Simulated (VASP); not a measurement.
# Ga in VASP: notebook

Runs on Ga. Level: PBE. Tasks: single point.

Program: VASP 6.6.1. These are calculated values, not measurements. Logs are shortened: lines on timing, memory, paths and dates and some standing lists are left out, and cuts for length are marked.

**1. The cell of the first run**

Symmetry: Im-3m, No. 229, cubic system. Conventional cell: a = 3.376 Å, b = 3.376 Å, c = 3.376 Å, α = 90.00°, β = 90.00°, γ = 90.00°. Within 3.9 Å of Ga (site symmetry m-3m) lie 14 Ga at 2.92 to 3.38 Å.

**2. Single point, PBE**

The input, INCAR:

```
SYSTEM = Ga
ALGO = Normal
EDIFF = 1E-6
ENCUT = 520
GGA = PE
ISIF = 2
ISMEAR = -1
LASPH = .TRUE.
LCHARG = .TRUE.
LELF = .TRUE.
LREAL = .FALSE.
LVHAR = .TRUE.
LWAVE = .FALSE.
NBANDS = 12
NELM = 100
PREC = Accurate
SIGMA = 0.03
```

The input, KPOINTS:

```
k-points
0
G
  24 24 24
  0 0 0
```

The input, POSCAR:

```
Ga
1.0
   -1.6879774911      1.6879774911      1.6879774911
    1.6879774911     -1.6879774911      1.6879774911
    1.6879774911      1.6879774911     -1.6879774911
Ga
1
Direct
    0.0000000000      0.0000000000      0.0000000000
```

Potentials or basis: VASP PAW PBE potentials, release 64 (Ga_d).

The run is started by

```sh
$ cat potpaw_PBE.64/Ga_d/POTCAR > POTCAR
$ mpirun -np 1 vasp_std > vasp.out
```

OUTCAR:

```text
SYSTEM = Ga
   EDIFF = 1E-6
   ENCUT = 520
   GGA = PE
   ISIF = 2
   ISMEAR = -1
   LASPH = .TRUE.
   LREAL = .FALSE.
   NELM = 100
   PREC = Accurate

 ion  position               nearest neighbor table
   1  0.000  0.000  0.000-

  LATTYP: Found a body centered cubic cell.
 ALAT       =     3.3759549822

  Lattice vectors:

 A1 = (  -1.6879774911,   1.6879774911,   1.6879774911)
 A2 = (   1.6879774911,  -1.6879774911,   1.6879774911)
 A3 = (   1.6879774911,   1.6879774911,  -1.6879774911)

Analysis of symmetry for initial positions (statically):
=====================================================================
 Subroutine PRICEL returns:
 Original cell was already a primitive cell.

 Routine SETGRP: Setting up the symmetry group for a
 body centered cubic supercell.

 Subroutine GETGRP returns: Found 48 space group operations
 (whereof 48 operations were pure point group operations)
 out of a pool of 48 trial point group operations.

The static configuration has the point symmetry O_h .

Analysis of symmetry for dynamics (positions and initial velocities):
=====================================================================
 Subroutine PRICEL returns:
 Original cell was already a primitive cell.

 Routine SETGRP: Setting up the symmetry group for a
 body centered cubic supercell.

 Subroutine GETGRP returns: Found 48 space group operations
 (whereof 48 operations were pure point group operations)
 out of a pool of 48 trial point group operations.

The dynamic configuration has the point symmetry O_h .

 Subroutine INISYM returns: Found 48 space group operations
 (whereof 48 operations are pure point group operations),
 and found     1 'primitive' translations

----------------------------------------------------------------------------------------

                                     Primitive cell

  volume of cell :      19.2380

  direct lattice vectors                    reciprocal lattice vectors
    -1.687977491  1.687977491  1.687977491     0.000000000  0.296212481  0.296212481
     1.687977491 -1.687977491  1.687977491     0.296212481  0.000000000  0.296212481
     1.687977491  1.687977491 -1.687977491     0.296212481  0.296212481  0.000000000

  length of vectors
     2.923662777  2.923662777  2.923662777     0.418907708  0.418907708  0.418907708

  position of ions in fractional coordinates (direct lattice)
     0.000000000  0.000000000  0.000000000

  ion indices of the primitive-cell ions
   primitive index   ion index
                 1           1

----------------------------------------------------------------------------------------

 KPOINTS: k-points

Automatic generation of k-mesh.
 Grid dimensions read from file:
 generate k-points for:   24   24   24

 Generating k-lattice:

  Cartesian coordinates                     Fractional coordinates (reciprocal lattice)
     0.000000000  0.012342187  0.012342187     0.041666667  0.000000000  0.000000000
     0.012342187  0.000000000  0.012342187     0.000000000  0.041666667  0.000000000
     0.012342187  0.012342187  0.000000000     0.000000000  0.000000000  0.041666667

  Length of vectors
     0.017454488  0.017454488  0.017454488

  Shift w.r.t. Gamma in fractional coordinates (k-lattice)
     0.000000000  0.000000000  0.000000000

 Subroutine IBZKPT returns following result:
 ===========================================

 Found    413 irreducible k-points:

 Following reciprocal coordinates:
            Coordinates               Weight
  0.000000  0.000000  0.000000      1.000000
  0.041667  0.000000  0.000000     12.000000
  0.083333  0.000000  0.000000     12.000000
  0.125000  0.000000  0.000000     12.000000
  0.166667  0.000000  0.000000     12.000000
  0.208333  0.000000  0.000000     12.000000
[... 16 lines left out ...]
  0.416667  0.041667 -0.000000     48.000000
  0.458333  0.041667  0.000000     48.000000
 [... further k-points ...]
   k-points           NKPTS =    413   k-points in BZ     NKDIM =    413   number of bands    NBANDS=     12
   number of dos      NEDOS =    301   number of ions     NIONS =      1
   total plane-waves  NPLWV =  13824
   dimension x,y,z NGX =    24 NGY =   24 NGZ =   24
   dimension x,y,z NGXF=    48 NGYF=   48 NGZF=   48
   ions per type =               1
   NGX,Y,Z   is equivalent  to a cutoff of  13.65, 13.65, 13.65 a.u.
   NGXF,Y,Z  is equivalent  to a cutoff of  27.29, 27.29, 27.29 a.u.
 SYSTEM =  Ga
   PREC   = accura    normal or accurate (medium, high low for compatibility)
   ISTART =      0    job   : 0-new  1-cont  2-samecut
   ICHARG =      2    charge: 1-file 2-atom 10-const
   ISPIN  =      1    spin polarized calculation?
   LNONCOLLINEAR =      F non collinear calculations
   LSORBIT =      F    spin-orbit coupling
   LASPH  =      T    aspherical Exc in radial PAW
   ENCUT  =  520.0 eV  38.22 Ry    6.18 a.u.   5.44  5.44  5.44*2*pi/ulx,y,z
   NELM   =    100;   NELMIN=  2; NELMDL= -5     # of ELM steps
   EDIFF  = 0.1E-05   stopping-criterion for ELM
   LREAL  =      F    real-space projection
   EDIFFG = 0.1E-04   stopping-criterion for IOM
   NSW    =      0    number of steps for IOM
   IBRION =     -1    ionic relax: 0-MD 1-quasi-New 2-CG
   NFREE  =      0    steps in history (QN), initial steepest desc. (CG)
   ISIF   =      2    stress and relaxation
   ISYM   =      2    0-nonsym 1-usesym 2-fastsym
   POTIM  = 0.5000    time-step for ionic-motion
   TEBEG  =    0.0;   TEEND  =   0.0 temperature during run
   PSTRESS=    0.0 pullay stress
   NELECT =      13.0000    total number of electrons
   NUPDOWN=      -1.0000    fix difference up-down
   EMIN   =  10.00;   EMAX   =-10.00  energy-range for DOS
   EFERMI =   0.00;   METHOD = LEGACY
   ISMEAR =    -1;   SIGMA  =   0.03  broadening in eV -4-tet -1-fermi 0-gaus
   EFERMI_NEDOS =   21; number of points for ismear=-14 and -15
   IALGO  =     38    algorithm
   IMIX   =      4    mixing-type and parameters
     AMIX     =   0.40;   BMIX     =  1.00
     AMIX_MAG =   1.60;   BMIX_MAG =  1.00
  volume/ion in A,a.u.               =      19.24       129.82
  Fermi-wavevector in a.u.,A,eV,Ry     =   1.436600  2.714781 28.079983  2.063821
  Thomas-Fermi vector in A             =   2.555771
   LORBIT       =      0    0 simple, 1 ext, 2 COOP (PROOUT), +10 PAW based schemes
   GGA     = PE    functional components
   LHFCALC =     F    Hartree Fock is set to
   AEXX    =    0.0000 exact exchange contribution
   IVDW    =     0    specifies the selected vdW correction
   LEPSILON=     F    determine dielectric tensor
   LRPA    =     F    only Hartree local field effects (RPA)
 non-spin polarized calculation
  energy-cutoff  :      520.00
  volume of cell :       19.24
 maximum number of plane-waves:       539
 NGX is ok and might be reduce to    24
   NGX = 11   NGY = 11   NGZ = 11

 number of electron      12.9999990 magnetization

 Free energy of the ion-electron system (eV)
  ---------------------------------------------------
  ext. energy  EPLUGINS =         0.00000000
  ---------------------------------------------------
  free energy    TOTEN  =        -2.87096149 eV

  energy without entropy =       -2.86918802  energy(sigma->0) =       -2.87007476

 E-fermi :   5.3915     XC(G=0): -10.9246

 val. band max:        5.3898892482   @ k =  -0.3333   0.4167   0.0417
 cond. band min:       5.3926452857   @ k =  -0.4167   0.4167   0.2500
 fundamental gap:      0.0027560375
 Fermi energy:         5.3914725292

 k-point     1 :       0.0000    0.0000    0.0000
  band No.  band energies     occupation
      1      -9.5340      2.00000
      2      -9.5340      2.00000
      3      -9.5340      2.00000
      4      -9.3554      2.00000
      5      -9.3554      2.00000
      6      -5.5126      2.00000
      7      17.7140      0.00000
      8      17.7140      0.00000
      9      17.7140      0.00000
     10      22.3586      0.00000
     11      22.3586      0.00000
     12      22.3586      0.00000

 k-point     2 :       0.0417    0.0000    0.0000
  band No.  band energies     occupation
      1      -9.5354      2.00000
      2      -9.5329      2.00000
      3      -9.5292      2.00000
      4      -9.3568      2.00000
      5      -9.3554      2.00000
      6      -5.4661      2.00000
      7      17.2592      0.00000
      8      17.4720      0.00000
      9      17.6387      0.00000
     10      21.5559      0.00000
     11      21.6394      0.00000
     12      22.5884      0.00000

 k-point     3 :       0.0833    0.0000    0.0000
  band No.  band energies     occupation
      1      -9.5393      2.00000
      2      -9.5301      2.00000
      3      -9.5153      2.00000
      4      -9.3608      2.00000
      5      -9.3555      2.00000
      6      -5.3264      2.00000
      7      16.0899      0.00000
      8      16.8895      0.00000
      9      17.4172      0.00000
     10      20.6161      0.00000
     11      20.7843      0.00000
     12      22.2242      0.00000

 k-point     4 :       0.1250    0.0000    0.0000
  band No.  band energies     occupation
      1      -9.5457      2.00000
      2      -9.5268      2.00000
      3      -9.4929      2.00000
      4      -9.3667      2.00000
      5      -9.3555      2.00000
      6      -5.0927      2.00000
      7      14.5629      0.00000
      8      16.1764      0.00000
      9      17.0709      0.00000
     10      19.8628      0.00000
     11      20.0045      0.00000
     12      22.0760      0.00000

 k-point     5 :       0.1667    0.0000    0.0000
  band No.  band energies     occupation
      1      -9.5540      2.00000
      2      -9.5247      2.00000
      3      -9.4636      2.00000
      4      -9.3730      2.00000
      5      -9.3555      2.00000
      6      -4.7641      2.00000
      7      12.9141      0.00000
      8      15.4484      0.00000
      9      16.6431      0.00000
     10      19.2321      0.00000
     11      19.3084      0.00000
     12      22.1458      0.00000

 k-point     6 :       0.2083    0.0000    0.0000
  band No.  band energies     occupation
      1      -9.5636      2.00000
      2      -9.5258      2.00000
      3      -9.4292      2.00000
      4      -9.3781      2.00000
      5      -9.3555      2.00000
      6      -4.3399      2.00000
      7      11.2518      0.00000
      8      14.7584      0.00000
      9      16.1839      0.00000
     10      18.6913      0.00000
     11      18.6967      0.00000
     12      22.4012      0.00000

 k-point     7 :       0.2500    0.0000    0.0000
  band No.  band energies     occupation
      1      -9.5739      2.00000
      2      -9.5314      2.00000
      3      -9.3919      2.00000
      4      -9.3804      2.00000
      5      -9.3553      2.00000
      6      -3.8199      2.00000
      7       9.6237      0.00000
      8      14.1329      0.00000
      9      15.7349      0.00000
     10      18.1690      0.00000
     11      18.2294      0.00000
     12      22.8089      0.00000

 k-point     8 :       0.2917    0.0000    0.0000
  band No.  band energies     occupation
      1      -9.5842      2.00000
      2      -9.5413      2.00000
      3      -9.3795      2.00000
      4      -9.3552      2.00000
      5      -9.3542      2.00000
      6      -3.2044      2.00000
      7       8.0531      0.00000
      8      13.5866      0.00000
      9      15.3246      0.00000
     10      17.7245      0.00000
     11      17.8423      0.00000
     12      23.3427      0.00000
[... 166 lines left out ...]
 k-point    20 :       0.2917    0.0417    0.0000
  band No.  band energies     occupation
      1      -9.5875      2.00000
      2      -9.5461      2.00000
      3      -9.3792      2.00000
      4      -9.3557      2.00000
      5      -9.3366      2.00000
      6      -2.8256      2.00000
      7       7.3224      0.00000
      8      13.0210      0.00000
      9      14.7612      0.00000
     10      17.7320      0.00000
     11      18.2764      0.00000
     12      23.2958      0.00000

 k-point    21 :       0.3333    0.0417    0.0000
  band No.  band energies     occupation
      1      -9.5964      2.00000
      2      -9.5585      2.00000
      3      -9.3752      2.00000
      4      -9.3555      2.00000
      5      -9.3042      2.00000
      6      -2.0690      2.00000
      7       5.8628      0.00000
      8      12.6151      0.00000
      9      14.4357      0.00000
     10      17.4316      0.00000
     11      17.9905      0.00000
     12      23.9574      0.00000

 k-point    22 :       0.3750    0.0417   -0.0000
  band No.  band energies     occupation
      1      -9.6036      2.00000
      2      -9.5701      2.00000
      3      -9.3709      2.00000
      4      -9.3554      2.00000
      5      -9.2773      2.00000
      6      -1.2221      2.00000
      7       4.4853      2.00000
      8      12.3068      0.00000
      9      14.1862      0.00000
     10      17.2059      0.00000
     11      17.7746      0.00000
     12      24.6973      0.00000

 k-point    23 :       0.4167    0.0417   -0.0000
  band No.  band energies     occupation
      1      -9.6088      2.00000
      2      -9.5789      2.00000
      3      -9.3673      2.00000
      4      -9.3555      2.00000
      5      -9.2582      2.00000
      6      -0.2935      2.00000
      7       3.2017      2.00000
      8      12.0993      0.00000
      9      14.0177      0.00000
     10      17.0554      0.00000
     11      17.6302      0.00000
     12      25.4724      0.00000

 k-point    24 :       0.4583    0.0417    0.0000
  band No.  band energies     occupation
      1      -9.6114      2.00000
      2      -9.5837      2.00000
      3      -9.3652      2.00000
      4      -9.3556      2.00000
      5      -9.2482      2.00000
      6       0.6579      2.00000
      7       2.0723      2.00000
      8      11.9950      0.00000
      9      13.9328      0.00000
     10      16.9801      0.00000
     11      17.5580      0.00000
     12      26.1332      0.00000

 [... further k-points ...]
[... 5 lines left out ...]
  --------------------------------------------------------------------------------------
  -------------------------------------------------------------------------------------
  Total       -0.0018645     -0.0018645     -0.0018645      0.0000000      0.0000000      0.0000000
  in kB       -0.1552826     -0.1552826     -0.1552826      0.0000000      0.0000000      0.0000000
  external PRESSURE =      -0.1552826 kB  Pullay stress =       0.0000000 kB

 VOLUME and BASIS-vectors are now :
 -----------------------------------------------------------------------------
  energy-cutoff  :      520.00
  volume of cell :       19.24
      direct lattice vectors                 reciprocal lattice vectors
    -1.687977491  1.687977491  1.687977491     0.000000000  0.296212481  0.296212481
     1.687977491 -1.687977491  1.687977491     0.296212481  0.000000000  0.296212481
     1.687977491  1.687977491 -1.687977491     0.296212481  0.296212481  0.000000000

 POSITION                                       TOTAL-FORCE (eV/Angst)
 -----------------------------------------------------------------------------------
      0.00000      0.00000      0.00000         0.000000     -0.000000      0.000000
 -----------------------------------------------------------------------------------
    total drift:                               -0.000000      0.000000      0.000000

  FREE ENERGIE OF THE ION-ELECTRON SYSTEM (eV)
  ---------------------------------------------------
  free  energy   TOTEN  =        -2.8709614884 eV

  energy  without entropy=       -2.8691880227  energy(sigma->0) =       -2.87007476
```

It took 53 s on 1 thread of AMD EPYC 9R45 (Zen 5), shared host; peak memory 0.18 GiB.

What came out:

- Free energy: -2.8710 eV
- Pressure: 0.0 GPa

**3. Single point, PBE (x and y stretched by +1.5 %, z held)**

The input, INCAR:

```
SYSTEM = Ga
  PREC = Accurate
  ENCUT = 520
  EDIFF = 1E-6
  ISMEAR = -1
  SIGMA = 0.03
  LREAL = .FALSE.
  LASPH = .TRUE.
  NELM = 80
  ALGO = Normal
  ISIF = 2
  LWAVE = .FALSE.
  LCHARG = .FALSE.
  GGA = PE
  NBANDS = 12
```

The input, KPOINTS:

```
regular mesh
0
G
  17 17 17
  0 0 0
```

The input, POSCAR:

```
Ga
1.0
   -1.7132971535      1.7132971535      1.6879774911
    1.7132971535     -1.7132971535      1.6879774911
    1.7132971535      1.7132971535     -1.6879774911
Ga
1
Direct
    0.0000000000      0.0000000000      0.0000000000
```

Potentials or basis: VASP PAW PBE potentials, release 64 (Ga_d).

The run is started by

```sh
$ cat potpaw_PBE.64/Ga_d/POTCAR > POTCAR
$ mpirun -np 1 vasp_std > vasp.out
```

OUTCAR:

```text
SYSTEM = Ga
   PREC = Accurate
   ENCUT = 520
   EDIFF = 1E-6
   ISMEAR = -1
   LREAL = .FALSE.
   LASPH = .TRUE.
   NELM = 80
   ISIF = 2
   GGA = PE

 ion  position               nearest neighbor table
   1  0.000  0.000  0.000-

  LATTYP: Found a body centered tetragonal cell.
 ALAT       =     3.4265943070
 C/A-ratio  =     0.9852216749

  Lattice vectors:

 A1 = (  -1.7132971535,   1.7132971535,   1.6879774911)
 A2 = (   1.7132971535,  -1.7132971535,   1.6879774911)
 A3 = (   1.7132971535,   1.7132971535,  -1.6879774911)

[... 530 lines left out ...]
      5      -9.6071      2.00000
      6      -5.2885      2.00000
      7      15.0258      0.00000
      8      15.8968      0.00000
      9      16.5034      0.00000
     10      20.0151      0.00000
     11      20.0933      0.00000
     12      21.6697      0.00000

 [... further k-points ...]
[... 5 lines left out ...]
  --------------------------------------------------------------------------------------
  -------------------------------------------------------------------------------------
  Total       -0.1342791     -0.1342791     -0.1910178      0.0000000      0.0000000      0.0000000
  in kB      -10.8549308    -10.8549308    -15.4416050      0.0000000      0.0000000      0.0000000
  external PRESSURE =     -12.3838222 kB  Pullay stress =       0.0000000 kB

 VOLUME and BASIS-vectors are now :
 -----------------------------------------------------------------------------
  energy-cutoff  :      520.00
  volume of cell :       19.82
      direct lattice vectors                 reciprocal lattice vectors
    -1.713297153  1.713297153  1.687977491     0.000000000  0.291834956  0.296212481
     1.713297153 -1.713297153  1.687977491     0.291834956  0.000000000  0.296212481
     1.713297153  1.713297153 -1.687977491     0.291834956  0.291834956  0.000000000

 POSITION                                       TOTAL-FORCE (eV/Angst)
 -----------------------------------------------------------------------------------
      0.00000      0.00000      0.00000         0.000000     -0.000000      0.000000
 -----------------------------------------------------------------------------------
    total drift:                               -0.000000      0.000000      0.000000

  FREE ENERGIE OF THE ION-ELECTRON SYSTEM (eV)
  ---------------------------------------------------
  free  energy   TOTEN  =        -2.8706788639 eV

  energy  without entropy=       -2.8691845648  energy(sigma->0) =       -2.86993171
```

OSZICAR:

```text
N       E                     dE             d eps       ncg     rms          rms(c)
DAV:   1     0.442907517291E+02    0.44291E+02   -0.67251E+03 10332   0.185E+03
DAV:   2    -0.569846127705E+00   -0.44861E+02   -0.43251E+02 10348   0.263E+02
DAV:   3    -0.287471846644E+01   -0.23049E+01   -0.22994E+01 11040   0.465E+01
DAV:   4    -0.289513098943E+01   -0.20413E-01   -0.20410E-01 11316   0.479E+00
DAV:   5    -0.289536056252E+01   -0.22957E-03   -0.22957E-03 11260   0.487E-01    0.748E-01
DAV:   6    -0.287579559868E+01    0.19565E-01   -0.30272E-02 11808   0.337E+00    0.380E-01
DAV:   7    -0.287117170462E+01    0.46239E-02   -0.60995E-03 15096   0.123E+00    0.104E-01
DAV:   8    -0.287067422025E+01    0.49748E-03   -0.54389E-04 11392   0.410E-01    0.721E-03
DAV:   9    -0.287067772053E+01   -0.35003E-05   -0.58420E-06 13784   0.336E-02    0.321E-03
DAV:  10    -0.287067889751E+01   -0.11770E-05   -0.33294E-07  7436   0.596E-03    0.234E-04
DAV:  11    -0.287067886393E+01    0.33576E-07   -0.40270E-08  5736   0.203E-03
   1 F= -.28706789E+01 E0= -.28699317E+01  d E =-.149430E-02
```

Wall time 49 s (1 thread of AMD EPYC 9R45 (Zen 5), shared host); peak memory 0.18 GiB.

Results:

```yaml
Free_energy: -2.8707 eV
Pressure: -1.2 GPa
```

Caveat: the cell differs from its parent crystal (x and y stretched by +1.5 %, z held).
